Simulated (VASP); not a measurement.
# Si (I4/mmm) in VASP: further runs

The runs below take Si through single point, relaxation of volume and atoms at fixed shape, with LDA.

Program: VASP 6.6.1. These are calculated values, not measurements. Logs are shortened: lines on timing, memory, paths and dates and some standing lists are left out, and cuts for length are marked.

### 1 The cell of the first run

The structure is tetragonal, space group I4/mmm (No. 139). The conventional cell has a = 6.602 Å, b = 6.602 Å, c = 3.816 Å, α = 90.00°, β = 90.00°, γ = 90.00°. Within 3.1 Å of Si (site symmetry m2m) lie 4 Si at 2.33 to 2.36 Å.

### 2 Single point, LDA

File INCAR:

```
SYSTEM = Si
ALGO     = Normal         ! electronic algorithm
EDIFF    = 1E-6           ! SCF threshold, eV
ENCUT    = 500            ! plane-wave cutoff, eV
GGA_COMPAT= .False.      
ISIF     = 2              ! what is computed and relaxed
ISMEAR   = -1             ! smearing method
LASPH    = .True.         ! aspherical terms in the spheres
LCHARG   = .False.        ! write CHGCAR
LREAL    = .False.        ! projectors in reciprocal space
LWAVE    = .False.        ! write WAVECAR
NBANDS   = 16             ! bands
NELM     = 120            ! most SCF steps
PREC     = Accurate       ! precision mode
SIGMA    = 0.1            ! smearing width, eV
```

File KPOINTS:

```
k-points
0
Gamma
  6 6 6
  0 0 0
```

File POSCAR:

```
Si
1.0
    5.0430739401      0.0000000038      0.0000000101
   -3.5990562581      3.5326178417      0.0000000101
   -0.7220088503     -1.7663089456      4.6681313921
Si
4
Direct
    0.1788216775      0.1788216775      0.3576433550
    0.8211783225      0.8211783225      0.6423566450
    0.1788216775      0.8211783225      0.0000000000
    0.8211783225      0.1788216775      0.0000000000
```

Potentials or basis: VASP PAW LDA potentials, release 64 (Si).

Command:

```sh
cat potpaw_LDA.64/Si/POTCAR > POTCAR
mpirun -np 1 vasp_std > vasp.out
```

OUTCAR:

```text
SYSTEM = Si
   EDIFF = 1E-6
   ENCUT = 500
   ISIF = 2
   ISMEAR = -1
   LASPH = .True.
   LREAL = .False.
   NELM = 120
   PREC = Accurate

 ion  position               nearest neighbor table
   1  0.179  0.179  0.358-   2 2.33   2 2.33   3 2.36   4 2.36
   2  0.821  0.821  0.642-   1 2.33   1 2.33   4 2.36   3 2.36
   3  0.179  0.821  0.000-   4 2.33   4 2.33   1 2.36   2 2.36
   4  0.821  0.179  0.000-   3 2.33   3 2.33   2 2.36   1 2.36

  LATTYP: Found a body centered tetragonal cell.
 ALAT       =     6.6017347399
 C/A-ratio  =     0.5780838697

  Lattice vectors:

 A1 = (   5.0430739401,   0.0000000038,   0.0000000101)
 A2 = (  -3.5990562581,   3.5326178417,   0.0000000101)
 A3 = (  -0.7220088503,  -1.7663089456,   4.6681313921)

Analysis of symmetry for initial positions (statically):
=====================================================================
 Subroutine PRICEL returns:
 Original cell was already a primitive cell.

 Routine SETGRP: Setting up the symmetry group for a
 body centered tetragonal supercell.

 Subroutine GETGRP returns: Found 16 space group operations
 (whereof 16 operations were pure point group operations)
 out of a pool of 16 trial point group operations.

The static configuration has the point symmetry D_4h.

Analysis of symmetry for dynamics (positions and initial velocities):
=====================================================================
 Subroutine PRICEL returns:
 Original cell was already a primitive cell.

 Routine SETGRP: Setting up the symmetry group for a
 body centered tetragonal supercell.

 Subroutine GETGRP returns: Found 16 space group operations
 (whereof 16 operations were pure point group operations)
 out of a pool of 16 trial point group operations.

The dynamic configuration has the point symmetry D_4h.

 Subroutine INISYM returns: Found 16 space group operations
 (whereof 16 operations are pure point group operations),
 and found     1 'primitive' translations

----------------------------------------------------------------------------------------

                                     Primitive cell

  volume of cell :      83.1639

  direct lattice vectors                    reciprocal lattice vectors
     5.043073940  0.000000004  0.000000010     0.198291758  0.202021057  0.107109240
    -3.599056258  3.532617842  0.000000010    -0.000000000  0.283076189  0.107109240
    -0.722008850 -1.766308946  4.668131392    -0.000000000 -0.000000001  0.214218477

  length of vectors
     5.043073940  5.043073940  5.043073940     0.302662383  0.302662383  0.214218477

  position of ions in fractional coordinates (direct lattice)
     0.178821677  0.178821677  0.357643355
     0.821178323  0.821178323  0.642356645
     0.178821677  0.821178323  1.000000000
     0.821178323  0.178821677  1.000000000

  ion indices of the primitive-cell ions
   primitive index   ion index
                 1           1
                 2           2
                 3           3
                 4           4

----------------------------------------------------------------------------------------

 KPOINTS: k-points

Automatic generation of k-mesh.
 Grid dimensions read from file:
 generate k-points for:    6    6    6

 Generating k-lattice:

  Cartesian coordinates                     Fractional coordinates (reciprocal lattice)
     0.033048626  0.033670176  0.017851540     0.166666667  0.000000000  0.000000000
    -0.000000000  0.047179365  0.017851540     0.000000000  0.166666667  0.000000000
    -0.000000000 -0.000000000  0.035703080     0.000000000 -0.000000000  0.166666667

  Length of vectors
     0.050443731  0.050443731  0.035703080

  Shift w.r.t. Gamma in fractional coordinates (k-lattice)
     0.000000000  0.000000000  0.000000000

 Subroutine IBZKPT returns following result:
 ===========================================

 Found     30 irreducible k-points:

 Following reciprocal coordinates:
            Coordinates               Weight
  0.000000  0.000000  0.000000      1.000000
  0.166667 -0.000000  0.000000      8.000000
  0.333333 -0.000000  0.000000      8.000000
  0.500000 -0.000000  0.000000      4.000000
  0.166667  0.166667  0.000000      8.000000
  0.333333  0.166667  0.000000     16.000000
[... 16 lines left out ...]
 -0.333333 -0.333333  0.166667      8.000000
 -0.166667 -0.333333  0.166667      8.000000
 [... further k-points ...]
   k-points           NKPTS =     30   k-points in BZ     NKDIM =     30   number of bands    NBANDS=     16
   number of dos      NEDOS =    301   number of ions     NIONS =      4
   total plane-waves  NPLWV =  64000
   dimension x,y,z NGX =    40 NGY =   40 NGZ =   40
   dimension x,y,z NGXF=    80 NGYF=   80 NGZF=   80
   ions per type =               4
   NGX,Y,Z   is equivalent  to a cutoff of  13.19, 13.19, 13.19 a.u.
   NGXF,Y,Z  is equivalent  to a cutoff of  26.37, 26.37, 26.37 a.u.
 SYSTEM =  Si
   PREC   = accura    normal or accurate (medium, high low for compatibility)
   ISTART =      0    job   : 0-new  1-cont  2-samecut
   ICHARG =      2    charge: 1-file 2-atom 10-const
   ISPIN  =      1    spin polarized calculation?
   LNONCOLLINEAR =      F non collinear calculations
   LSORBIT =      F    spin-orbit coupling
   LASPH  =      T    aspherical Exc in radial PAW
   ENCUT  =  500.0 eV  36.75 Ry    6.06 a.u.   9.19  9.19  9.19*2*pi/ulx,y,z
   NELM   =    120;   NELMIN=  2; NELMDL= -5     # of ELM steps
   EDIFF  = 0.1E-05   stopping-criterion for ELM
   LREAL  =      F    real-space projection
   EDIFFG = 0.1E-04   stopping-criterion for IOM
   NSW    =      0    number of steps for IOM
   IBRION =     -1    ionic relax: 0-MD 1-quasi-New 2-CG
   NFREE  =      0    steps in history (QN), initial steepest desc. (CG)
   ISIF   =      2    stress and relaxation
   ISYM   =      2    0-nonsym 1-usesym 2-fastsym
   POTIM  = 0.5000    time-step for ionic-motion
   TEBEG  =    0.0;   TEEND  =   0.0 temperature during run
   PSTRESS=    0.0 pullay stress
   NELECT =      16.0000    total number of electrons
   NUPDOWN=      -1.0000    fix difference up-down
   EMIN   =  10.00;   EMAX   =-10.00  energy-range for DOS
   EFERMI =   0.00;   METHOD = LEGACY
   ISMEAR =    -1;   SIGMA  =   0.10  broadening in eV -4-tet -1-fermi 0-gaus
   EFERMI_NEDOS =   21; number of points for ismear=-14 and -15
   IALGO  =     38    algorithm
   IMIX   =      4    mixing-type and parameters
     AMIX     =   0.40;   BMIX     =  1.00
     AMIX_MAG =   1.60;   BMIX_MAG =  1.00
  volume/ion in A,a.u.               =      20.79       140.30
  Fermi-wavevector in a.u.,A,eV,Ry     =   0.945083  1.785947 12.152469  0.893181
  Thomas-Fermi vector in A             =   2.072950
   LORBIT       =      0    0 simple, 1 ext, 2 COOP (PROOUT), +10 PAW based schemes
   GGA     = CA    functional components
   LHFCALC =     F    Hartree Fock is set to
   AEXX    =    0.0000 exact exchange contribution
   IVDW    =     0    specifies the selected vdW correction
   LEPSILON=     F    determine dielectric tensor
   LRPA    =     F    only Hartree local field effects (RPA)
 non-spin polarized calculation
  energy-cutoff  :      500.00
  volume of cell :       83.16
 maximum number of plane-waves:      2125
 NGX is ok and might be reduce to    40

 number of electron      16.0000000 magnetization

 Free energy of the ion-electron system (eV)
  ---------------------------------------------------
  ext. energy  EPLUGINS =         0.00000000
  ---------------------------------------------------
  free energy    TOTEN  =       -23.37392945 eV

  energy without entropy =      -23.36867104  energy(sigma->0) =      -23.37130025

 E-fermi :   5.6582     XC(G=0):  -9.3886

 val. band max:        5.6053637162   @ k =   0.5000   0.5000   0.5000
 cond. band min:       5.7151597816   @ k =  -0.1667  -0.1667   0.1667
 fundamental gap:      0.1097960655
 Fermi energy:         5.6582258761

 k-point     1 :       0.0000    0.0000    0.0000
  band No.  band energies     occupation
      1      -6.5921      2.00000
      2      -2.2705      2.00000
      3      -0.0296      2.00000
      4      -0.0296      2.00000
      5       1.7469      2.00000
      6       4.0918      2.00000
[... 8 lines left out ...]
     15      11.0004      0.00000
     16      12.3035      0.00000

 k-point     2 :       0.1667   -0.0000    0.0000
  band No.  band energies     occupation
      1      -6.2811      2.00000
      2      -2.3179      2.00000
      3      -0.4193      2.00000
      4       0.3496      2.00000
      5       1.9675      2.00000
      6       2.7137      2.00000
[... 8 lines left out ...]
     15      10.4593      0.00000
     16      13.2080      0.00000

 k-point     3 :       0.3333   -0.0000    0.0000
  band No.  band energies     occupation
      1      -5.4069      2.00000
      2      -2.1868      2.00000
      3      -1.6005      2.00000
      4       0.0573      2.00000
      5       1.4011      2.00000
      6       2.0843      2.00000
[... 8 lines left out ...]
     15      12.2667      0.00000
     16      12.3103      0.00000

 k-point     4 :       0.5000   -0.0000    0.0000
  band No.  band energies     occupation
      1      -4.5663      2.00000
      2      -2.7125      2.00000
      3      -1.9293      2.00000
      4      -0.5933      2.00000
      5       1.1519      2.00000
      6       2.0090      2.00000
[... 8 lines left out ...]
     15      11.0915      0.00000
     16      13.2349      0.00000

 k-point     5 :       0.1667    0.1667    0.0000
  band No.  band energies     occupation
      1      -5.5455      2.00000
      2      -2.0089      2.00000
      3      -0.8025      2.00000
      4      -0.6240      2.00000
      5       1.5151      2.00000
      6       2.2837      2.00000
[... 8 lines left out ...]
     15      11.5823      0.00000
     16      12.8035      0.00000

 k-point     6 :       0.3333    0.1667    0.0000
  band No.  band energies     occupation
      1      -4.5777      2.00000
      2      -2.5320      2.00000
      3      -2.1308      2.00000
      4      -0.6436      2.00000
      5       1.0975      2.00000
      6       2.5985      2.00000
[... 8 lines left out ...]
     15      12.1215      0.00000
     16      13.6344      0.00000
[... 267 lines left out ...]
 k-point    21 :      -0.3333    0.5000    0.1667
  band No.  band energies     occupation
      1      -5.1538      2.00000
      2      -4.0343      2.00000
      3      -2.0591      2.00000
      4       1.4882      2.00000
      5       1.7470      2.00000
      6       2.5931      2.00000
[... 8 lines left out ...]
     15      10.8096      0.00000
     16      11.8900      0.00000

 k-point    22 :      -0.1667    0.5000    0.1667
  band No.  band energies     occupation
      1      -4.6475      2.00000
      2      -3.0349      2.00000
      3      -2.6231      2.00000
      4       0.5501      2.00000
      5       1.0770      2.00000
      6       2.0575      2.00000
[... 8 lines left out ...]
     15      11.5140      0.00000
     16      12.0328      0.00000

 k-point    23 :      -0.3333   -0.3333    0.1667
  band No.  band energies     occupation
      1      -4.2986      2.00000
      2      -3.4121      2.00000
      3      -2.7384      2.00000
      4       0.3654      2.00000
      5       1.3316      2.00000
      6       1.7053      2.00000
[... 8 lines left out ...]
     15      11.5006      0.00000
     16      11.8000      0.00000

 k-point    24 :      -0.1667   -0.3333    0.1667
  band No.  band energies     occupation
      1      -4.6788      2.00000
      2      -2.3111      2.00000
      3      -2.1077      2.00000
      4      -0.1073      2.00000
      5       0.4002      2.00000
      6       2.5655      2.00000
[... 8 lines left out ...]
     15      11.2149      0.00000
     16      12.4256      0.00000

 [... further k-points ...]

------------------------ aborting loop because EDIFF is reached ----------------------------------------

  FORCE on cell =-STRESS in cart. coord.  units (eV):
  Direction    XX          YY          ZZ          XY          YZ          ZX
  --------------------------------------------------------------------------------------
  -------------------------------------------------------------------------------------
  Total        0.0163957      0.0594213      0.0077643      0.0211157      0.0000000      0.0000000
  in kB        0.3158673      1.1447688      0.1495809      0.4068000      0.0000000      0.0000000
  external PRESSURE =       0.5367390 kB  Pullay stress =       0.0000000 kB

 VOLUME and BASIS-vectors are now :
 -----------------------------------------------------------------------------
  energy-cutoff  :      500.00
  volume of cell :       83.16
      direct lattice vectors                 reciprocal lattice vectors
     5.043073940  0.000000004  0.000000010     0.198291758  0.202021057  0.107109240
    -3.599056258  3.532617842  0.000000010    -0.000000000  0.283076189  0.107109240
    -0.722008850 -1.766308946  4.668131392    -0.000000000 -0.000000001  0.214218477

 POSITION                                       TOTAL-FORCE (eV/Angst)
 -----------------------------------------------------------------------------------
     -0.00000     -0.00000      1.66953        -0.000000     -0.000000      0.003011
      0.72201      1.76631      2.99861         0.000000      0.000000     -0.003011
     -2.05366      2.90091      0.00000         0.002787     -0.001139     -0.000000
      3.49767      0.63171      0.00000        -0.002787      0.001139      0.000000
 -----------------------------------------------------------------------------------
    total drift:                                0.000000     -0.000000      0.000000

  FREE ENERGIE OF THE ION-ELECTRON SYSTEM (eV)
  ---------------------------------------------------
  free  energy   TOTEN  =       -23.3739294494 eV

  energy  without entropy=      -23.3686710416  energy(sigma->0) =      -23.37130025
```

It took 68 s on 1 thread of Intel Xeon (Emerald Rapids), shared host; peak memory 0.19 GiB.

Results:

```
Free energy            : -23.3739 eV
Pressure               : 0.1 GPa
Largest force          : 0.003 eV/Å
Band gap on the k mesh : 0.11 eV (least direct gap 0.26 eV)
```

Forces on the atoms (eV/Å):
```
Si   0.000  0.000  0.003
Si   0.000  0.000 -0.003
Si   0.003 -0.001  0.000
Si  -0.003  0.001  0.000
```

Levels at points of the mesh, in eV from the valence-band top:
```csv
k point,band 5,band 6,band 7,band 8,band 9,band 10,band 11,band 12
"(0.00, 0.00, 0.00)",-3.86,-1.51,-1.51,-0.57,1.36,1.56,1.56,2.25
"(0.50, 0.00, 0.00)",-4.45,-3.60,-2.44,-1.45,0.71,2.33,2.92,3.44
"(0.50, 0.50, 0.00)",-2.92,-2.04,-1.96,-1.65,1.54,1.83,1.87,3.97
"(0.50, 0.50, 0.50)",-3.00,-0.22,0.00,0.00,0.26,3.33,3.48,4.00
```

### 3 Relaxation of volume and atoms at fixed shape, LDA

This run uses another cell than the first one, of 21.26 Å³/atom.

File INCAR:

```
SYSTEM = Si
ALGO     = Normal         ! electronic algorithm
EDIFF    = 1E-7           ! SCF threshold, eV
EDIFFG   = -0.03          ! ionic threshold
ENCUT    = 500            ! plane-wave cutoff, eV
GGA_COMPAT= .FALSE.      
IBRION   = 2              ! ionic algorithm
ISIF     = 8              ! what is computed and relaxed
ISMEAR   = -1             ! smearing method
LASPH    = .TRUE.         ! aspherical terms in the spheres
LCHARG   = .FALSE.        ! write CHGCAR
LREAL    = .FALSE.        ! projectors in reciprocal space
LWAVE    = .FALSE.        ! write WAVECAR
NELM     = 120            ! most SCF steps
NELMIN   = 4            
NSW      = 80             ! ionic steps
PREC     = Accurate       ! precision mode
SIGMA    = 0.1            ! smearing width, eV
```

File KPOINTS:

```
k-points
0
G
  6 6 6
  0 0 0
```

File POSCAR:

```
Si
1.0
    5.0806230000      0.0000000000      0.0000000000
   -3.6258536429      3.5589205426      0.0000000000
   -0.7273846973     -1.7794603172      4.7028887452
Si
4
Direct
    0.1788010000      0.1788010000      0.3576020000
    0.8211990000      0.8211990000      0.6423980000
    0.1788010000      0.8211990000      0.0000000000
    0.8211990000      0.1788010000      0.0000000000
```

Potentials or basis: VASP PAW LDA potentials, release 64 (Si).

Command:

```sh
cat potpaw_LDA.64/Si/POTCAR > POTCAR
mpirun -np 1 vasp_std > vasp.out
```

Run time: 87 s. Hardware: 1 thread of Intel Xeon 8481C, shared host; peak memory 0.19 GiB.

It converged, with:

| Item | Value |
| --- | --- |
| Free energy | -23.3741 eV |
| Relaxed volume | 20.81 Å³/atom |
| Relaxed cell | a = 5.044 Å, b = 5.044 Å, c = 5.044 Å, α = 98.23°, β = 98.23°, γ = 135.53° |
| Space group after relaxing (to 0.1 Å) | I4/mmm (No. 139) |
| Energy gained by relaxing | 2.6 meV/atom |
| Ionic steps | 3 |
| Pressure after relaxing | 0.0 GPa |
| Largest force after relaxing | 0.025 eV/Å |
| Band gap on the k mesh | 0.11 eV (least direct gap 0.27 eV) |

Forces on the atoms (eV/Å):
```
Si   0.000  0.000  0.025
Si   0.000  0.000 -0.025
Si   0.023 -0.009  0.000
Si  -0.023  0.009  0.000
```

The path:
| step | energy change (eV) | largest force (eV/Å) | pressure (GPa) | volume (Å³) |
| --- | --- | --- | --- | --- |
| 1 | 0.0000 | 0.0210 | -1.83 | 85.04 |
| 2 | -0.0060 | 0.0567 | 1.27 | 82.08 |
| 3 | -0.0105 | 0.0249 | -0.01 | 83.23 |

Final structure:
```
CELL_PARAMETERS angstrom
5.04449 0.00000 0.00000
-3.60007 3.53361 0.00000
-0.72221 -1.76681 4.66944
ATOMIC_POSITIONS crystal
Si 0.17874 0.17874 0.35747
Si 0.82126 0.82126 0.64253
Si 0.17874 0.82126 0.00000
Si 0.82126 0.17874 0.00000
```

Levels at points of the mesh, in eV from the valence-band top:
```tsv
k point	band 6	band 7	band 8	band 9	band 10	band 11
(0.00, 0.00, 0.00)	-1.50	-1.50	-0.58	1.36	1.56	1.56
(0.50, 0.00, 0.00)	-3.59	-2.44	-1.44	0.72	2.33	2.92
(0.50, 0.50, 0.00)	-2.04	-1.95	-1.64	1.55	1.84	1.87
(0.50, 0.50, 0.50)	-0.21	0.00	0.00	0.27	3.32	3.49
```

A k mesh can miss the band edges.
